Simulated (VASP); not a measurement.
Input of a VASP 6.6.1 run:

Contents of INCAR:

```
SYSTEM = W
PREC = Accurate ; ENCUT = 500
EDIFF = 1E-6 ; ISMEAR = 0
SIGMA = 0.15 ; LREAL = .FALSE.
LASPH = .TRUE. ; NELM = 120
ALGO = Normal ; ISIF = 2
LWAVE = .FALSE. ; LCHARG = .FALSE.
GGA = PS ; NBANDS = 13
GGA_COMPAT = .FALSE.
```

Contents of KPOINTS:

```
regular mesh
0
G
  20 20 20
  0 0 0
```

Contents of POSCAR:

```
W
1.0
   -1.5573675000      1.5573675000      1.5174350000
    1.5573675000     -1.5573675000      1.5174350000
    1.5573675000      1.5573675000     -1.5174350000
W
1
Direct
    0.0000000000      0.0000000000      0.0000000000
```

Potentials or basis: VASP PAW PBE potentials, release 64 (W_sv).

Command:

```bash
$ cat potpaw_PBE.64/W_sv/POTCAR > POTCAR
$ mpirun -np 1 vasp_std > vasp.out
```

Q: What does it give for the pressure?

A: 24.7 GPa.

Q: Estimate the band gap on the k mesh.

A: Zero (bands 7 and 8 overlap by 6.98 eV).

Stress tensor (GPa, compression positive):
```
21.02  0.00  0.00
 0.00 21.02  0.00
 0.00  0.00 31.95
```

Caveat: the cell differs from its parent crystal (strain -0.025 along x and y, -0.050 along z); the stress differs along the axes, from 21 to 32 GPa; the PAW data sets were made with another functional, which shifts forces and pressure a little; spin-orbit coupling is left out, which moves the levels of the heavy elements.

Time and hardware: the PBEsol single point behind this took 64 s of wall time on one MPI rank of Intel Xeon 8481C. The host was shared, so the time is rough.
